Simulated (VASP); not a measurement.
Here is a VASP 6.6.1 calculation.

The input INCAR:

```
SYSTEM = ZnSe
PREC = Accurate
ENCUT = 400
EDIFF = 1E-6
ISMEAR = 0
SIGMA = 0.05
LREAL = .False.
LASPH = .True.
NELM = 120
ALGO = Normal
ISIF = 2
LWAVE = .False.
LCHARG = .False.
LDIPOL = .True.
IDIPOL = 3
DIPOL = 0.5 0.5 0.382
GGA = PE
IVDW = 12
NBANDS = 26
GGA_COMPAT = .False.
NELMDL = -8
```

Contents of KPOINTS:

```
regular mesh
0
Gamma
  9 9 1
  0 0 0
```

The input POSCAR:

```
ZnSe
1.0
    4.0653987105      0.0000000000      0.0000000000
   -2.0326993553      3.5207385598      0.0000000000
    0.0000000000      0.0000000000     18.0124956059
Zn Se
2 2
Direct
    0.3333333333      0.6666666667      0.2640526836
    0.0000000000      1.4444444444      0.5142261133
    0.6666666667      0.3333333333      0.2498265703
    0.3333333333      1.1111111111      0.5000000000
```

Potentials or basis: VASP PAW PBE potentials, release 64 (Zn, Se).

Launch:

```bash
$ cat potpaw_PBE.64/Zn/POTCAR potpaw_PBE.64/Se/POTCAR > POTCAR
$ mpirun -np 1 vasp_std > vasp.out
```

Q: What does it give for the band gap on the k mesh?

A: 1.34 eV.

Q: What does it give for the largest force?

A: 0.062 eV/Å.

Q: Predict the dispersion energy per atom.

A: -0.172 eV.

Forces on the atoms (eV/Å):
```
Zn  -0.002  0.001  0.062
Zn  -0.007  0.001 -0.031
Se   0.017  0.012  0.027
Se  -0.008 -0.015 -0.059
```

Caveat: the cell differs from its parent crystal (layers slid over each other).

Cost: the PBE+D3(BJ) single point behind this (4 atoms in its input) took 9.4 min (wall time) on one MPI rank of Intel Xeon 8259CL. The host was shared with other jobs, which can slow a run.
